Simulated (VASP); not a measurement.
# BF (P1) in VASP: single point with PBE

Aim: the single point of BF with PBE.

Everything below comes from runs of VASP 6.6.1. Logs are shortened: lines on timing, memory, paths and dates and some standing lists are left out, and cuts for length are marked.

## 1. The cell of the first run

The typed cell holds 2 atoms: a = 3.059 Å, b = 3.059 Å, c = 3.059 Å, α = 116.01°, β = 116.01°, γ = 97.07°.

## 2. Single point, PBE

The input, INCAR:

```
ALGO = Normal
EDIFF = 1E-7
ENCUT = 520
GGA = PE
ISIF = 2
ISMEAR = 1
LASPH = True
LCHARG = False
LREAL = False
LWAVE = False
NBANDS = 12
NELM = 60
PREC = Accurate
SIGMA = 0.05
```

The input, KPOINTS:

```
k-points
0
Gamma
  17 17 19
```

The input, POSCAR:

```
BF
1.0
   -1.6211298600      1.6211298600      2.0258349400
    1.6211298600     -1.6211298600      2.0258349400
    1.6211298600      1.6211298600     -2.0258349400
B F
1 1
Direct
   -0.0016280000     -0.0043440000      0.0129690000
    0.5113200000      0.5006440000     -0.0102550000
```

Potentials or basis: VASP PAW PBE potentials, release 64 (B, F).

Launch:

```console
$ cat potpaw_PBE.64/B/POTCAR potpaw_PBE.64/F/POTCAR > POTCAR
$ mpirun -np 1 vasp_std > vasp.out
```

OUTCAR:

```text
EDIFF = 1E-7
   ENCUT = 520
   GGA = PE
   ISIF = 2
   ISMEAR = 1
   LASPH = True
   LREAL = False
   NELM = 60
   PREC = Accurate

 ion  position               nearest neighbor table
   1  0.998  0.996  0.013-   2 1.94
   2  0.511  0.501  0.990-   1 1.94

  LATTYP: Found a body centered tetragonal cell.
 ALAT       =     3.2422597200
 C/A-ratio  =     1.2496438379

  Lattice vectors:

 A1 = (  -1.6211298600,   1.6211298600,   2.0258349400)
 A2 = (   1.6211298600,  -1.6211298600,   2.0258349400)
 A3 = (   1.6211298600,   1.6211298600,  -2.0258349400)

Analysis of symmetry for initial positions (statically):
=====================================================================
 Subroutine PRICEL returns:
 Original cell was already a primitive cell.

 Routine SETGRP: Setting up the symmetry group for a
 body centered tetragonal supercell.

 Subroutine GETGRP returns: Found  1 space group operations
 (whereof  1 operations were pure point group operations)
 out of a pool of 16 trial point group operations.

The static configuration has the point symmetry C_1 .

Analysis of symmetry for dynamics (positions and initial velocities):
=====================================================================
 Subroutine PRICEL returns:
 Original cell was already a primitive cell.

 Routine SETGRP: Setting up the symmetry group for a
 body centered tetragonal supercell.

 Subroutine GETGRP returns: Found  1 space group operations
 (whereof  1 operations were pure point group operations)
 out of a pool of 16 trial point group operations.

The dynamic configuration has the point symmetry C_1 .

 Subroutine INISYM returns: Found  1 space group operations
 (whereof  1 operations are pure point group operations),
 and found     1 'primitive' translations

----------------------------------------------------------------------------------------

                                     Primitive cell

  volume of cell :      21.2961

  direct lattice vectors                    reciprocal lattice vectors
    -1.621129860  1.621129860  2.025834940     0.000000000  0.308426865  0.246811816
     1.621129860 -1.621129860  2.025834940     0.308426865  0.000000000  0.246811816
     1.621129860  1.621129860 -2.025834940     0.308426865  0.308426865  0.000000000

  length of vectors
     3.059433158  3.059433158  3.059433158     0.395023041  0.395023041  0.436181455

  position of ions in fractional coordinates (direct lattice)
     0.998372000  0.995656000  0.012969000
     0.511320000  0.500644000  0.989745000

  ion indices of the primitive-cell ions
   primitive index   ion index
                 1           1
                 2           2

----------------------------------------------------------------------------------------

 KPOINTS: k-points

Automatic generation of k-mesh.
 Grid dimensions read from file:
 generate k-points for:   17   17   19

 Generating k-lattice:

  Cartesian coordinates                     Fractional coordinates (reciprocal lattice)
     0.000000000  0.018142757  0.014518342     0.058823529  0.000000000 -0.000000000
     0.018142757  0.000000000  0.014518342     0.000000000  0.058823529 -0.000000000
     0.016232993  0.016232993  0.000000000     0.000000000  0.000000000  0.052631579

  Length of vectors
     0.023236649  0.023236649  0.022956919

  Shift w.r.t. Gamma in fractional coordinates (k-lattice)
     0.000000000  0.000000000  0.000000000

 -----------------------------------------------------------------------------
|                                                                             |
|           W    W    AA    RRRRR   N    N  II  N    N   GGGG   !!!           |
|           W    W   A  A   R    R  NN   N  II  NN   N  G    G  !!!           |
|           W    W  A    A  R    R  N N  N  II  N N  N  G       !!!           |
|           W WW W  AAAAAA  RRRRR   N  N N  II  N  N N  G  GGG   !            |
|           WW  WW  A    A  R   R   N   NN  II  N   NN  G    G                |
|           W    W  A    A  R    R  N    N  II  N    N   GGGG   !!!           |
|                                                                             |
|     Your reciprocal lattice and k-lattice belong to different lattice       |
|     classes:                                                                |
|                                                                             |
|        The reciprocal lattice is body-centered tetragonal,                  |
|        whereas your k-lattice is base-centered monoclinic.                  |
|                                                                             |
|     Results are often still useful ...                                      |
|                                                                             |
 -----------------------------------------------------------------------------

 WARNING: IBZKPT: internal override: KBLOWUP is changed to .FALSE.
      ... skipping the blow-up phase ...

 Subroutine IBZKPT returns following result:
 ===========================================

 Found   2746 irreducible k-points:

 Following reciprocal coordinates:
            Coordinates               Weight
  0.000000  0.000000  0.000000      1.000000
  0.058824  0.000000  0.000000      2.000000
  0.117647  0.000000  0.000000      2.000000
  0.176471 -0.000000  0.000000      2.000000
  0.235294  0.000000  0.000000      2.000000
  0.294118  0.000000 -0.000000      2.000000
[... 16 lines left out ...]
 -0.235294  0.058824 -0.000000      2.000000
 -0.176471  0.058824 -0.000000      2.000000
 [... further k-points ...]
   k-points           NKPTS =   2746   k-points in BZ     NKDIM =   2746   number of bands    NBANDS=     12
   number of dos      NEDOS =    301   number of ions     NIONS =      2
   total plane-waves  NPLWV =  13824
   dimension x,y,z NGX =    24 NGY =   24 NGZ =   24
   dimension x,y,z NGXF=    48 NGYF=   48 NGZF=   48
   ions per type =               1   1
   NGX,Y,Z   is equivalent  to a cutoff of  13.04, 13.04, 13.04 a.u.
   NGXF,Y,Z  is equivalent  to a cutoff of  26.08, 26.08, 26.08 a.u.
 SYSTEM =  unknown system
   PREC   = accura    normal or accurate (medium, high low for compatibility)
   ISTART =      0    job   : 0-new  1-cont  2-samecut
   ICHARG =      2    charge: 1-file 2-atom 10-const
   ISPIN  =      1    spin polarized calculation?
   LNONCOLLINEAR =      F non collinear calculations
   LSORBIT =      F    spin-orbit coupling
   LASPH  =      T    aspherical Exc in radial PAW
   ENCUT  =  520.0 eV  38.22 Ry    6.18 a.u.   5.69  5.69  5.69*2*pi/ulx,y,z
   NELM   =     60;   NELMIN=  2; NELMDL= -5     # of ELM steps
   EDIFF  = 0.1E-06   stopping-criterion for ELM
   LREAL  =      F    real-space projection
   EDIFFG = 0.1E-05   stopping-criterion for IOM
   NSW    =      0    number of steps for IOM
   IBRION =     -1    ionic relax: 0-MD 1-quasi-New 2-CG
   NFREE  =      0    steps in history (QN), initial steepest desc. (CG)
   ISIF   =      2    stress and relaxation
   ISYM   =      2    0-nonsym 1-usesym 2-fastsym
   POTIM  = 0.5000    time-step for ionic-motion
   TEBEG  =    0.0;   TEEND  =   0.0 temperature during run
   PSTRESS=    0.0 pullay stress
   NELECT =      10.0000    total number of electrons
   NUPDOWN=      -1.0000    fix difference up-down
   EMIN   =  10.00;   EMAX   =-10.00  energy-range for DOS
   EFERMI =   0.00;   METHOD = LEGACY
   ISMEAR =     1;   SIGMA  =   0.05  broadening in eV -4-tet -1-fermi 0-gaus
   EFERMI_NEDOS =   21; number of points for ismear=-14 and -15
   IALGO  =     38    algorithm
   IMIX   =      4    mixing-type and parameters
     AMIX     =   0.40;   BMIX     =  1.00
     AMIX_MAG =   1.60;   BMIX_MAG =  1.00
  volume/ion in A,a.u.               =      10.65        71.86
  Fermi-wavevector in a.u.,A,eV,Ry     =   1.272453  2.404587 22.029677  1.619136
  Thomas-Fermi vector in A             =   2.405330
   LORBIT       =      0    0 simple, 1 ext, 2 COOP (PROOUT), +10 PAW based schemes
   GGA     = PE    functional components
   LHFCALC =     F    Hartree Fock is set to
   AEXX    =    0.0000 exact exchange contribution
   IVDW    =     0    specifies the selected vdW correction
   LEPSILON=     F    determine dielectric tensor
   LRPA    =     F    only Hartree local field effects (RPA)
 non-spin polarized calculation
 Methfessel and Paxton  Order N= 1 SIGMA  =   0.05
  energy-cutoff  :      520.00
  volume of cell :       21.30
 maximum number of plane-waves:       584
   NGX = 11   NGY = 11   NGZ = 11

 number of electron      10.0000001 magnetization

 Free energy of the ion-electron system (eV)
  ---------------------------------------------------
  ext. energy  EPLUGINS =         0.00000000
  ---------------------------------------------------
  free energy    TOTEN  =        -6.48631270 eV

  energy without entropy =       -6.48631870  energy(sigma->0) =       -6.48631470

 E-fermi :   3.1806     XC(G=0): -10.1885

 val. band max:        3.0356574010   @ k =   0.4118   0.0588   0.1053
 cond. band min:       3.2110278352   @ k =   0.4706  -0.0588   0.1053
 fundamental gap:      0.1753704342
 Fermi energy:         3.1805560891

 k-point     1 :       0.0000    0.0000    0.0000
  band No.  band energies     occupation
      1     -21.8886      2.00000
      2      -3.1690      2.00000
      3      -2.6952      2.00000
      4      -2.1892      2.00000
      5      -2.1799      2.00000
      6       7.5704      0.00000
      7       7.5814      0.00000
      8       9.5567      0.00000
      9      18.0111      0.00000
     10      18.0452      0.00000
     11      19.0957      0.00000
     12      19.7492      0.00000

 k-point     2 :       0.0588    0.0000    0.0000
  band No.  band energies     occupation
      1     -21.8749      2.00000
      2      -3.5184      2.00000
      3      -2.6653      2.00000
      4      -2.1964      2.00000
      5      -1.8341      2.00000
      6       7.4608      0.00000
      7       7.5052      0.00000
      8       9.4481      0.00000
      9      17.8380      0.00000
     10      18.1709      0.00000
     11      18.9724      0.00000
     12      19.8367      0.00000

 k-point     3 :       0.1176    0.0000    0.0000
  band No.  band energies     occupation
      1     -21.8347      2.00000
      2      -4.0835      2.00000
      3      -2.6417      2.00000
      4      -2.2256      2.00000
      5      -1.2045      2.00000
      6       7.1344      0.00000
      7       7.3071      0.00000
      8       9.1488      0.00000
      9      17.3369      0.00000
     10      18.5393      0.00000
     11      19.1230      0.00000
     12      20.0860      0.00000

 k-point     4 :       0.1765   -0.0000    0.0000
  band No.  band energies     occupation
      1     -21.7729      2.00000
      2      -4.6398      2.00000
      3      -2.6160      2.00000
      4      -2.2692      2.00000
      5      -0.5270      2.00000
      6       6.6374      0.00000
      7       7.0259      0.00000
      8       8.7206      0.00000
      9      16.8606      0.00000
     10      19.0908      0.00000
     11      19.5997      0.00000
     12      20.4469      0.00000

 k-point     5 :       0.2353    0.0000    0.0000
  band No.  band energies     occupation
      1     -21.6969      2.00000
      2      -5.1440      2.00000
      3      -2.5860      2.00000
      4      -2.3206      2.00000
      5       0.1539      2.00000
      6       6.0298      0.00000
      7       6.7117      0.00000
      8       8.2381      0.00000
      9      16.5657      0.00000
     10      19.7445      0.00000
     11      20.2771      0.00000
     12      20.8582      0.00000
[... 228 lines left out ...]
      1     -21.5640      2.00000
      2      -5.7310      2.00000
      3      -2.6655      2.00000
      4      -2.4332      2.00000
      5       1.2518      2.00000
      6       4.8379      0.00000
      7       6.2389      0.00000
      8       7.6861      0.00000
      9      16.4974      0.00000
     10      20.4010      0.00000
     11      21.4515      0.00000
     12      22.2040      0.00000

 k-point    22 :      -0.2941    0.0588    0.0000
  band No.  band energies     occupation
      1     -21.6400      2.00000
      2      -5.3503      2.00000
      3      -2.7194      2.00000
      4      -2.3744      2.00000
      5       0.6167      2.00000
      6       5.4472      0.00000
      7       6.5248      0.00000
      8       8.1346      0.00000
      9      16.4461      0.00000
     10      19.9600      0.00000
     11      20.9379      0.00000
     12      21.4722      0.00000

 k-point    23 :      -0.2353    0.0588   -0.0000
  band No.  band energies     occupation
      1     -21.7187      2.00000
      2      -4.8862      2.00000
      3      -2.7810      2.00000
      4      -2.3159      2.00000
      5      -0.0211      2.00000
      6       6.0408      0.00000
      7       6.8524      0.00000
      8       8.6028      0.00000
      9      16.5073      0.00000
     10      19.4629      0.00000
     11      20.2963      0.00000
     12      20.9222      0.00000

 k-point    24 :      -0.1765    0.0588   -0.0000
  band No.  band energies     occupation
      1     -21.7890      2.00000
      2      -4.3547      2.00000
      3      -2.8559      2.00000
      4      -2.2663      2.00000
      5      -0.6453      2.00000
      6       6.5804      0.00000
      7       7.1731      0.00000
      8       9.0324      0.00000
      9      16.7167      0.00000
     10      19.0006      0.00000
     11      19.7488      0.00000
     12      20.4650      0.00000

 [... further k-points ...]
[... 5 lines left out ...]
  --------------------------------------------------------------------------------------
  -------------------------------------------------------------------------------------
  Total        1.3729356      1.3666809      2.2831438     -0.0111555     -0.0238456     -0.0483263
  in kB      103.2906719    102.8201085    171.7687612     -0.8392633     -1.7939860     -3.6357512
  external PRESSURE =     125.9598472 kB  Pullay stress =       0.0000000 kB

 VOLUME and BASIS-vectors are now :
 -----------------------------------------------------------------------------
  energy-cutoff  :      520.00
  volume of cell :       21.30
      direct lattice vectors                 reciprocal lattice vectors
    -1.621129860  1.621129860  2.025834940     0.000000000  0.308426865  0.246811816
     1.621129860 -1.621129860  2.025834940     0.308426865  0.000000000  0.246811816
     1.621129860  1.621129860 -2.025834940     0.308426865  0.308426865  0.000000000

 POSITION                                       TOTAL-FORCE (eV/Angst)
 -----------------------------------------------------------------------------------
      0.01662      0.02543      4.01330         0.055322      0.027875     -0.656418
      1.58720      1.62181      0.04501        -0.055322     -0.027875      0.656418
 -----------------------------------------------------------------------------------
    total drift:                                0.000007     -0.000036     -0.000102

  FREE ENERGIE OF THE ION-ELECTRON SYSTEM (eV)
  ---------------------------------------------------
  free  energy   TOTEN  =        -6.4863127020 eV

  energy  without entropy=       -6.4863187044  energy(sigma->0) =       -6.48631470
```

Wall time 9.4 min (1 thread of Intel Xeon 8259CL, shared host); peak memory 0.69 GiB.

What came out:

```yaml
Free_energy: -6.4863 eV
Pressure: 12.6 GPa
Largest_force: 0.659 eV/Å
Band_gap_on_the_k_mesh: 0.18 eV (least direct gap 0.19 eV)
```

Forces in eV/Å, atoms in the order of the input:
```
B    0.055  0.028 -0.656
F   -0.055 -0.028  0.656
```

Stress tensor (GPa, compression positive):
```
10.33 -0.08 -0.36
-0.08 10.28 -0.18
-0.36 -0.18 17.18
```

Caveat: the stress differs along the axes, from 10 to 17 GPa. A k mesh can miss the band edges.
